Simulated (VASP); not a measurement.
Runs of VASP 6.6.1 on GaN. The structure is cubic, space group Pm-3m (No. 221). Conventional cell: a = 2.696 Å, b = 2.696 Å, c = 2.696 Å, α = 90.00°, β = 90.00°, γ = 90.00°. Ga (site symmetry m-3m) has 8 N at 2.33 Å and 6 Ga at 2.70 Å within 3.1 Å. N (site symmetry m-3m) has 8 Ga at 2.33 Å and 6 N at 2.70 Å within 3.1 Å. 

```csv
level,k mesh,cutoff (eV),smearing,grid for exact exchange (PRECFOCK),share of exact exchange,screening parameter,gap on the mesh (eV),pressure (GPa)
PBE-based screened hybrid with 5 % exact exchange,4 × 4 × 4,520,fermi-dirac 0.02 eV,Normal,0.05,0.3 1/Å,none,6.7
r2SCAN,6 × 6 × 6,660,fermi-dirac 0.2 eV,-,-,-,none,1.8
PBE-based screened hybrid with 20 % exact exchange,4 × 4 × 4,520,fermi-dirac 0.02 eV,Normal,0.2,0.5 1/Å,none,3.6
PBE-based screened hybrid with 5 % exact exchange,4 × 4 × 4,520,fermi-dirac 0.02 eV,Normal,0.05,0.1 1/Å,none,6.4
HSE06,4 × 4 × 4,520,fermi-dirac 0.02 eV,Normal,0.25,0.2079 1/Å,none,(b)
r2SCAN,6 × 6 × 6,660,gaussian 0.2 eV,-,-,-,none,(a)
r2SCAN+rVV10,6 × 6 × 6,660,fermi-dirac 0.02 eV,-,-,-,none,-0.5
PBE-based global hybrid with 20 % exact exchange,4 × 4 × 4,520,fermi-dirac 0.02 eV,Normal,0.2,-,none,(c)
```

Alike in all rows: task single point; potentials or basis VASP PAW PBE potentials, release 64 (Ga_d, N); no spin polarisation; cell as given.

**Question.** Fill in the values left out.

**Answer.** (a) 1.1; (b) 0.1; (c) 1.4.

Caveats: all runs use coarse meshes; the structure was generated, so it needn't be the stable form of GaN; the PAW data sets were made with another functional, which shifts forces and pressure a little.

A k mesh can miss the band edges, and the runs leave out spin-orbit coupling on Ga.

A gap of «none» marks levels without a gap at the run's occupations.

Run times: 8 timed runs behind this (inputs of 2 atoms) needed 54 s to 5.4 min of wall time each (median 4 min), on one MPI rank of Intel Xeon 8259CL. Among them: r2SCAN single point (2 runs), 54 to 56 s each; HSE06 single point, 5.4 min. Launch command: `mpirun -np 1 vasp_std > vasp.out`. This isn't a like-for-like benchmark. The hosts were shared, so the times are rough.
